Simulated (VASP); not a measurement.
# AlBSb3P2 (P-6m2) in VASP: further runs

The runs below take AlBSb3P2 through single point, with PBE.

Program: VASP 6.6.1. These are calculated values, not measurements. Logs are shortened: lines on timing, memory, paths and dates and some standing lists are left out, and cuts for length are marked.

### 1 The cell of the first run

The structure is hexagonal, space group P-6m2 (No. 187). Conventional cell: a = 8.314 Å, b = 8.314 Å, c = 4.330 Å, α = 90.00°, β = 90.00°, γ = 120.00°. Within 5.5 Å of Al (site symmetry -6m2) lie 6 Sb at 4.16 Å and 2 Al at 4.33 Å and 9 P at 4.80 to 5.27 Å and 3 B at 4.80 Å. B (site symmetry -6m2) has 3 Sb at 2.15 Å within 2.8 Å. Within 2.8 Å of Sb (site symmetry mm2) lie 1 B at 2.15 Å and 1 P at 2.65 Å. P (site symmetry -6m2) has 2 P at 2.17 Å within 2.9 Å. Within 2.9 Å of P (site symmetry -6m2) lie 2 P at 2.17 Å and 3 Sb at 2.65 Å.

The cell was generated, and may not be a known phase.

### 2 Single point, PBE

File INCAR:

```
SYSTEM = AlBSb3P2
PREC     = Accurate       ! precision mode
ENCUT    = 500            ! plane-wave cutoff, eV
EDIFF    = 1E-6           ! SCF threshold, eV
ISMEAR   = 0              ! smearing method
SIGMA    = 0.2            ! smearing width, eV
LREAL    = .False.        ! projectors in reciprocal space
LASPH    = .True.         ! aspherical terms in the spheres
NELM     = 120            ! most SCF steps
ALGO     = Normal         ! electronic algorithm
ISIF     = 2              ! what is computed and relaxed
LWAVE    = .False.        ! write WAVECAR
LCHARG   = .False.        ! write CHGCAR
GGA      = PE             ! functional
NBANDS   = 24             ! bands
GGA_COMPAT= .False.
```

File KPOINTS:

```
regular mesh
0
Gamma
  3 3 4
  0 0 0
```

File POSCAR:

```
AlBSb3P2
1.0
    8.3144293383      0.0000000000      0.0000000000
   -4.1572146692      7.2005070249      0.0000000000
    0.0000000000      0.0000000000      4.3302866423
Al B Sb P
1 1 3 2
Direct
    0.3333333333      0.6666666667      0.0000000000
    0.0000000000      0.0000000000      0.0000000000
    0.8506793761      0.1493206239      0.0000000000
    0.8506793761      0.7013587523      0.0000000000
    0.2986412477      0.1493206239      0.0000000000
    0.6666666667      0.3333333333      0.5000000000
    0.6666666667      0.3333333333      0.0000000000
```

Potentials or basis: VASP PAW PBE potentials, release 64 (Al, B, Sb, P).

Started as:

```sh
$ cat potpaw_PBE.64/Al/POTCAR potpaw_PBE.64/B/POTCAR potpaw_PBE.64/Sb/POTCAR potpaw_PBE.64/P/POTCAR > POTCAR
$ mpirun -np 1 vasp_std > vasp.out
```

OUTCAR:

```text
SYSTEM = AlBSb3P2
   PREC = Accurate
   ENCUT = 500
   EDIFF = 1E-6
   ISMEAR = 0
   LREAL = .False.
   LASPH = .True.
   NELM = 120
   ISIF = 2
   GGA = PE

 ion  position               nearest neighbor table
   1  0.333  0.667  0.000-
   2  0.000  0.000  0.000-   4 2.15   5 2.15   3 2.15
   3  0.851  0.149  0.000-   2 2.15   7 2.65   4 3.72   5 3.72
   4  0.851  0.701  0.000-   2 2.15   7 2.65   5 3.72   3 3.72
   5  0.299  0.149  0.000-   2 2.15   7 2.65   4 3.72   3 3.72
   6  0.667  0.333  0.500-   7 2.17   7 2.17
   7  0.667  0.333  0.000-   6 2.17   6 2.17   3 2.65   4 2.65   5 2.65

  LATTYP: Found a hexagonal cell.
 ALAT       =     8.3144293383
 C/A-ratio  =     0.5208158571

  Lattice vectors:

 A1 = (   8.3144293383,   0.0000000000,   0.0000000000)
 A2 = (  -4.1572146692,   7.2005070249,   0.0000000000)
 A3 = (   0.0000000000,   0.0000000000,   4.3302866423)

Analysis of symmetry for initial positions (statically):
=====================================================================
 Subroutine PRICEL returns:
 Original cell was already a primitive cell.

 Routine SETGRP: Setting up the symmetry group for a
 hexagonal supercell.

 Subroutine GETGRP returns: Found 12 space group operations
 (whereof 12 operations were pure point group operations)
 out of a pool of 24 trial point group operations.

The static configuration has the point symmetry D_3h.

Analysis of symmetry for dynamics (positions and initial velocities):
=====================================================================
 Subroutine PRICEL returns:
 Original cell was already a primitive cell.

 Routine SETGRP: Setting up the symmetry group for a
 hexagonal supercell.

 Subroutine GETGRP returns: Found 12 space group operations
 (whereof 12 operations were pure point group operations)
 out of a pool of 24 trial point group operations.

The dynamic configuration has the point symmetry D_3h.

 Subroutine INISYM returns: Found 12 space group operations
 (whereof 12 operations are pure point group operations),
 and found     1 'primitive' translations

----------------------------------------------------------------------------------------

                                     Primitive cell

  volume of cell :     259.2461

  direct lattice vectors                    reciprocal lattice vectors
     8.314429338  0.000000000  0.000000000     0.120272836  0.069439555  0.000000000
    -4.157214669  7.200507025  0.000000000     0.000000000  0.138879109  0.000000000
     0.000000000  0.000000000  4.330286642     0.000000000  0.000000000  0.230931595

  length of vectors
     8.314429338  8.314429338  4.330286642     0.138879109  0.138879109  0.230931595

  position of ions in fractional coordinates (direct lattice)
     0.333333333  0.666666667  0.000000000
     0.000000000  0.000000000  0.000000000
     0.850679376  0.149320624  0.000000000
     0.850679376  0.701358752  0.000000000
     0.298641248  0.149320624  0.000000000
     0.666666667  0.333333333  0.500000000
     0.666666667  0.333333333  0.000000000

  ion indices of the primitive-cell ions
   primitive index   ion index
                 1           1
                 2           2
                 3           3
                 4           4
                 5           5
                 6           6
                 7           7

----------------------------------------------------------------------------------------

 KPOINTS: regular mesh

Automatic generation of k-mesh.
 Grid dimensions read from file:
 generate k-points for:    3    3    4

 Generating k-lattice:

  Cartesian coordinates                     Fractional coordinates (reciprocal lattice)
     0.040090945  0.023146518  0.000000000     0.333333333  0.000000000  0.000000000
     0.000000000  0.046293036  0.000000000     0.000000000  0.333333333  0.000000000
     0.000000000  0.000000000  0.057732899     0.000000000  0.000000000  0.250000000

  Length of vectors
     0.046293036  0.046293036  0.057732899

  Shift w.r.t. Gamma in fractional coordinates (k-lattice)
     0.000000000  0.000000000  0.000000000

 Subroutine IBZKPT returns following result:
 ===========================================

 Found      9 irreducible k-points:

 Following reciprocal coordinates:
            Coordinates               Weight
  0.000000  0.000000  0.000000      1.000000
  0.333333  0.000000  0.000000      6.000000
  0.333333  0.333333  0.000000      2.000000
  0.000000  0.000000  0.250000      2.000000
  0.333333  0.000000  0.250000     12.000000
  0.333333  0.333333  0.250000      4.000000
  0.000000  0.000000  0.500000      1.000000
  0.333333  0.000000  0.500000      6.000000
  0.333333  0.333333  0.500000      2.000000
   k-points           NKPTS =      9   k-points in BZ     NKDIM =      9   number of bands    NBANDS=     24
   number of dos      NEDOS =    301   number of ions     NIONS =      7
   total plane-waves  NPLWV = 131072
   dimension x,y,z NGX =    64 NGY =   64 NGZ =   32
   dimension x,y,z NGXF=   128 NGYF=  128 NGZF=   64
   ions per type =               1   1   3   2
   NGX,Y,Z   is equivalent  to a cutoff of  12.80, 12.80, 12.29 a.u.
   NGXF,Y,Z  is equivalent  to a cutoff of  25.59, 25.59, 24.57 a.u.
 SYSTEM =  AlBSb3P2
   PREC   = accura    normal or accurate (medium, high low for compatibility)
   ISTART =      0    job   : 0-new  1-cont  2-samecut
   ICHARG =      2    charge: 1-file 2-atom 10-const
   ISPIN  =      1    spin polarized calculation?
   LNONCOLLINEAR =      F non collinear calculations
   LSORBIT =      F    spin-orbit coupling
   LASPH  =      T    aspherical Exc in radial PAW
   ENCUT  =  500.0 eV  36.75 Ry    6.06 a.u.  15.16 15.16  7.90*2*pi/ulx,y,z
   NELM   =    120;   NELMIN=  2; NELMDL= -5     # of ELM steps
   EDIFF  = 0.1E-05   stopping-criterion for ELM
   LREAL  =      F    real-space projection
   EDIFFG = 0.1E-04   stopping-criterion for IOM
   NSW    =      0    number of steps for IOM
   IBRION =     -1    ionic relax: 0-MD 1-quasi-New 2-CG
   NFREE  =      0    steps in history (QN), initial steepest desc. (CG)
   ISIF   =      2    stress and relaxation
   ISYM   =      2    0-nonsym 1-usesym 2-fastsym
   POTIM  = 0.5000    time-step for ionic-motion
   TEBEG  =    0.0;   TEEND  =   0.0 temperature during run
   PSTRESS=    0.0 pullay stress
   NELECT =      31.0000    total number of electrons
   NUPDOWN=      -1.0000    fix difference up-down
   EMIN   =  10.00;   EMAX   =-10.00  energy-range for DOS
   EFERMI =   0.00;   METHOD = LEGACY
   ISMEAR =     0;   SIGMA  =   0.20  broadening in eV -4-tet -1-fermi 0-gaus
   EFERMI_NEDOS =   21; number of points for ismear=-14 and -15
   IALGO  =     38    algorithm
   IMIX   =      4    mixing-type and parameters
     AMIX     =   0.40;   BMIX     =  1.00
     AMIX_MAG =   1.60;   BMIX_MAG =  1.00
  volume/ion in A,a.u.               =      37.04       249.93
  Fermi-wavevector in a.u.,A,eV,Ry     =   0.806538  1.524135  8.850631  0.650503
  Thomas-Fermi vector in A             =   1.914989
   LORBIT       =      0    0 simple, 1 ext, 2 COOP (PROOUT), +10 PAW based schemes
   GGA     = PE    functional components
   LHFCALC =     F    Hartree Fock is set to
   AEXX    =    0.0000 exact exchange contribution
   IVDW    =     0    specifies the selected vdW correction
   LEPSILON=     F    determine dielectric tensor
   LRPA    =     F    only Hartree local field effects (RPA)
 non-spin polarized calculation
 Gauss-broadening in eV      SIGMA  =   0.20
  energy-cutoff  :      500.00
  volume of cell :      259.25
 maximum number of plane-waves:      6609
 NGX is ok and might be reduce to    64

 number of electron      30.9999999 magnetization

 Free energy of the ion-electron system (eV)
  ---------------------------------------------------
  ext. energy  EPLUGINS =         0.00000000
  ---------------------------------------------------
  free energy    TOTEN  =       -24.88369301 eV

  energy without entropy =      -24.73563037  energy(sigma->0) =      -24.80966169

 E-fermi :   2.4025     XC(G=0):  -7.4545

 val. band max:        2.3905234813   @ k =   0.3333   0.3333   0.2500
 cond. band min:       2.4064476984   @ k =   0.3333   0.0000   0.0000
 fundamental gap:      0.0159242171
 Fermi energy:         2.4025257665

 k-point     1 :       0.0000    0.0000    0.0000
  band No.  band energies     occupation
      1     -11.5471      2.00000
      2      -8.0575      2.00000
      3      -6.9435      2.00000
      4      -6.9435      2.00000
      5      -4.3410      2.00000
      6      -3.9815      2.00000
[... 16 lines left out ...]
     23       5.2020      0.00000
     24       6.1508      0.00000

 k-point     2 :       0.3333    0.0000    0.0000
  band No.  band energies     occupation
      1     -11.5375      2.00000
      2      -8.2795      2.00000
      3      -6.9544      2.00000
      4      -6.5027      2.00000
      5      -4.3389      2.00000
      6      -4.0592      2.00000
[... 16 lines left out ...]
     23       5.1659      0.00000
     24       5.6245      0.00000

 k-point     3 :       0.3333    0.3333    0.0000
  band No.  band energies     occupation
      1     -11.5326      2.00000
      2      -8.3616      2.00000
      3      -6.9687      2.00000
      4      -6.2657      2.00000
      5      -4.3379      2.00000
      6      -4.1575      2.00000
[... 16 lines left out ...]
     23       5.2078      0.00000
     24       5.2891      0.00000
[... 109 lines left out ...]
 k-point     8 :       0.3333    0.0000    0.5000
  band No.  band energies     occupation
      1     -10.2434      2.00000
      2      -8.9889      2.00000
      3      -8.0063      2.00000
      4      -6.6331      2.00000
      5      -6.0458      2.00000
      6      -3.2601      2.00000
[... 16 lines left out ...]
     23       4.7825      0.00000
     24       4.9025      0.00000

 k-point     9 :       0.3333    0.3333    0.5000
  band No.  band energies     occupation
      1     -10.2287      2.00000
      2      -8.9886      2.00000
      3      -8.1163      2.00000
      4      -6.6456      2.00000
      5      -5.7269      2.00000
      6      -3.6850      2.00000
[... 16 lines left out ...]
     23       4.6760      0.00000
     24       5.0885      0.00000

------------------------ aborting loop because EDIFF is reached ----------------------------------------

  FORCE on cell =-STRESS in cart. coord.  units (eV):
  Direction    XX          YY          ZZ          XY          YZ          ZX
  --------------------------------------------------------------------------------------
  -------------------------------------------------------------------------------------
  Total        0.2467151      0.2467151     -0.1648460     -0.0000000      0.0000000      0.0000000
  in kB        1.5247342      1.5247342     -1.0187716     -0.0000000      0.0000000      0.0000000
  external PRESSURE =       0.6768989 kB  Pullay stress =       0.0000000 kB

 VOLUME and BASIS-vectors are now :
 -----------------------------------------------------------------------------
  energy-cutoff  :      500.00
  volume of cell :      259.25
      direct lattice vectors                 reciprocal lattice vectors
     8.314429338  0.000000000  0.000000000     0.120272836  0.069439555  0.000000000
    -4.157214669  7.200507025  0.000000000     0.000000000  0.138879109  0.000000000
     0.000000000  0.000000000  4.330286642     0.000000000  0.000000000  0.230931595

 POSITION                                       TOTAL-FORCE (eV/Angst)
 -----------------------------------------------------------------------------------
     -0.00000      4.80034      0.00000         0.000000      0.000000     -0.000000
      0.00000      0.00000      0.00000         0.000000      0.000000     -0.000000
      6.45216      1.07518      0.00000        -0.069078      0.039882      0.000000
      4.15721      5.05014      0.00000         0.000000     -0.079764     -0.000000
      1.86227      1.07518      0.00000         0.069078      0.039882      0.000000
      4.15721      2.40017      2.16514         0.000000      0.000000     -0.000000
      4.15721      2.40017      0.00000         0.000000      0.000000     -0.000000
 -----------------------------------------------------------------------------------
    total drift:                               -0.000000      0.000000      0.000000

  FREE ENERGIE OF THE ION-ELECTRON SYSTEM (eV)
  ---------------------------------------------------
  free  energy   TOTEN  =       -24.8836930133 eV

  energy  without entropy=      -24.7356303714  energy(sigma->0) =      -24.80966169
```

Wall time 63 s (1 thread of Intel Xeon 8481C, shared host); peak memory 0.38 GiB.

Results:

```
Free energy            : -24.8837 eV
Pressure               : 0.1 GPa
Largest force          : 0.080 eV/Å
Band gap on the k mesh : zero (an odd number of electrons rules out a gap without spin polarisation)
```

Forces in eV/Å, atoms in the order of the input:
```
Al   0.000  0.000  0.000
B    0.000  0.000  0.000
Sb  -0.069  0.040  0.000
Sb   0.000 -0.080  0.000
Sb   0.069  0.040  0.000
P    0.000  0.000  0.000
P    0.000  0.000  0.000
```

Levels at points of the mesh, in eV from the Fermi level:
```
           k point  band 13  band 14  band 15  band 16  band 17  band 18
(0.00, 0.00, 0.00)    -1.02    -0.40    -0.40     0.54     0.54     0.56
(0.00, 0.00, 0.50)    -0.94    -0.94     0.02     0.23     0.23     0.77
```

Caveat: the k points lie up to 0.36 Å⁻¹ apart, too coarse for converged energies and pressures of a metal; spin-orbit coupling is left out, which moves the levels of the heavy elements; an odd number of electrons without spin polarisation forces a metal; a magnetic or distorted state may lie lower.

### 3 Single point, PBE

This run uses another cell than the first one, of 22.64 Å³/atom.

File INCAR:

```
SYSTEM = AlBSb3P2
ALGO = Normal ; EDIFF = 1E-6
ENCUT = 500 ; GGA = PE
GGA_COMPAT = .False. ; ISIF = 2
ISMEAR = 0 ; LASPH = .True.
LCHARG = .False. ; LREAL = .False.
LWAVE = .False. ; NBANDS = 24
NELM = 120 ; PREC = Accurate
SIGMA = 0.2
```

File KPOINTS:

```
k-points
0
Gamma
  4 4 3
  0 0 0
```

File POSCAR:

```
AlBSb3P2
1.0
    4.6899775476     -0.0000000024      0.0000000000
   -2.3449887717      4.0616397006      0.0000000000
    0.0000000000      0.0000000000      8.3211372296
Al B Sb P
1 1 3 2
Direct
    0.3333333333      0.6666666667      0.5000000000
    0.6666666667      0.3333333333      0.0000000000
    0.0000000000      0.0000000000      0.5000000000
    0.3333333333      0.6666666667      0.1692204669
    0.3333333333      0.6666666667      0.8307795331
    0.6666666667      0.3333333333      0.5000000000
    0.0000000000      0.0000000000      0.0000000000
```

Potentials or basis: VASP PAW PBE potentials, release 64 (Al, B, Sb, P).

Started as:

```sh
$ cat potpaw_PBE.64/Al/POTCAR potpaw_PBE.64/B/POTCAR potpaw_PBE.64/Sb/POTCAR potpaw_PBE.64/P/POTCAR > POTCAR
$ mpirun -np 1 vasp_std > vasp.out
```

Wall time 33 s (1 thread of Intel Xeon 8481C, shared host); peak memory 0.28 GiB.

It converged, with:

```
Free energy            : -26.9353 eV
Pressure               : 0.2 GPa
Largest force          : 0.061 eV/Å
Band gap on the k mesh : zero (an odd number of electrons rules out a gap without spin polarisation)
```

Forces in eV/Å, atoms in the order of the input:
```
Al   0.000  0.000  0.000
B    0.000  0.000  0.000
Sb   0.000  0.000  0.000
Sb   0.000  0.000 -0.061
Sb   0.000  0.000  0.061
P    0.000  0.000  0.000
P    0.000  0.000  0.000
```

Stress tensor (GPa, compression positive):
```
-0.04  0.00  0.00
 0.00 -0.04  0.00
 0.00  0.00  0.73
```

Levels at points of the mesh, in eV from the Fermi level:
```csv
k point,band 12,band 13,band 14,band 15,band 16,band 17,band 18,band 19,band 20,band 21
"(0.00, 0.00, 0.00)",-2.70,-2.27,-2.27,-1.49,-1.49,-1.17,0.36,0.36,0.45,1.10
"(0.50, 0.00, 0.00)",-1.36,-1.03,-0.38,-0.21,0.57,1.54,1.74,2.10,2.56,2.83
```

Caveat: the k points lie up to 0.39 Å⁻¹ apart, too coarse for converged energies and pressures of a metal; spin-orbit coupling is left out, which moves the levels of the heavy elements; an odd number of electrons without spin polarisation forces a metal; a magnetic or distorted state may lie lower.

The gap in the log of VASP goes by the Fermi energy; the results here count the filled bands.